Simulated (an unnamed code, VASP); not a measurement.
## Two plane-wave programs on WSeS

File INCAR:

```
SYSTEM = WSeS
PREC     = Accurate       ! precision mode
ENCUT    = 400            ! plane-wave cutoff, eV
EDIFF    = 1E-6           ! SCF threshold, eV
ISMEAR   = 0              ! smearing method
SIGMA    = 0.04           ! smearing width, eV
LREAL    = .False.        ! projectors in reciprocal space
LASPH    = .True.         ! aspherical terms in the spheres
NELM     = 120            ! most SCF steps
ALGO     = Normal         ! electronic algorithm
ISIF     = 2              ! what is computed and relaxed
LWAVE    = .False.        ! write WAVECAR
LCHARG   = .False.        ! write CHGCAR
LDIPOL   = .True.       
IDIPOL   = 3            
DIPOL    = 0.5 0.5 0.618
GGA      = PS             ! functional
IVDW     = 12             ! dispersion correction
NBANDS   = 20             ! bands
GGA_COMPAT= .False.      
NELMDL   = -8
```

Contents of KPOINTS:

```
regular mesh
0
Gamma
  12 12 1
  0 0 0
```

POSCAR

```
WSeS
1.0
    3.1525916667      0.0000000000      0.0000000000
   -1.5762958334      2.7302244712      0.0000000000
    0.0000000000      0.0000000000     24.5400000000
S W Se
1 1 1
Direct
    0.3333333333      0.6666666667      0.5530774452
    0.0000000000      0.0000000000      0.6160856754
    0.3333333333      0.6666666667      0.6863227265
```

Input for the unnamed code:

```yaml
crystal:
  lattice:
    - [3.1525916667, 0.0, 0.0]
    - [-1.5762958334, 2.7302244712, 0.0]
    - [0.0, 0.0, 24.54]
  atoms:
    - { symbol: S, position: [0.3333333333, 0.6666666667, 0.5530774452] }
    - { symbol: W, position: [0.0, 0.0, 0.6160856754] }
    - { symbol: Se, position: [0.3333333333, 0.6666666667, 0.6863227265] }
basis:
  ecutwfc: 420
kpoints:
  mp_grid: { grid: [12, 12, 1] }
hamiltonian:
  xc: pbesol
  dispersion: d3bj
  pseudopotentials: { kind: paw, paw: { folder: soft_1 } }
scf:
  occupations: { method: gaussian, width: 0.04 }
  n_extra_bands: 7
  max_iter: 160
output:
  forces: true
  eigenvalues: true
  write_density: true
  write_potential: true
  elf: true
  volumetric_format: npy
efield:
  axis: 3
  dipole_correction: true
```

Alike in both runs: task single point; functional PBEsol; dispersion D3(BJ); k mesh 12 × 12 × 1; occupations gaussian, width 0.04 eV; no spin polarisation.

|  | VASP | unnamed code |
| --- | --- | --- |
| version | VASP 6.6.1 | unnamed code |
| potentials or method | VASP PAW PBE potentials, release 64 (S, W_sv, Se), cutoff 400 eV | scalar-relativistic, plane waves, PAW |
| valence electrons in the cell | 26 | 36 |

|  | VASP | unnamed code | unnamed code less VASP |
| --- | --- | --- | --- |
| gap on the k mesh at the Fermi level (eV) | 1.75 | 1.75 | -0.001 |
| least direct gap on the mesh (eV) | 2.07 | 2.08 | +0.001 |
| rms of the force components (eV/Å) | 0.049 | 0.040 | -0.0093 |

VASP's potentials were made for PBE, not for PBEsol, and the unnamed code warns of the same on its side. Atom by atom the forces differ by 0.028 eV/Å (rms over components). VASP's potentials hold 26 valence electrons a cell and the unnamed code's 36, so a difference there can come from the potentials and not from the codes.

Spin-orbit coupling is off throughout.

Run times:

|  | unnamed code | VASP |
| --- | --- | --- |
| wall time | 7.3 s | not given |
| run on | 2 threads | 1 core |
| processor | AMD EPYC 7R43 (Zen 3) | Intel Xeon 8259CL |
| launch command | `dft run input.yaml --threads 2 --pin off --max-ram 5120MiB --backend cpu --events-out ev --progress --plain --runs-dir out` | `mpirun -np 1 vasp_std > vasp.out` |

Each time is that of a single run on a host shared with other jobs, which can slow it. A time includes anything else that the run computed. The unnamed code was a development build. These times show the scale of the cost.
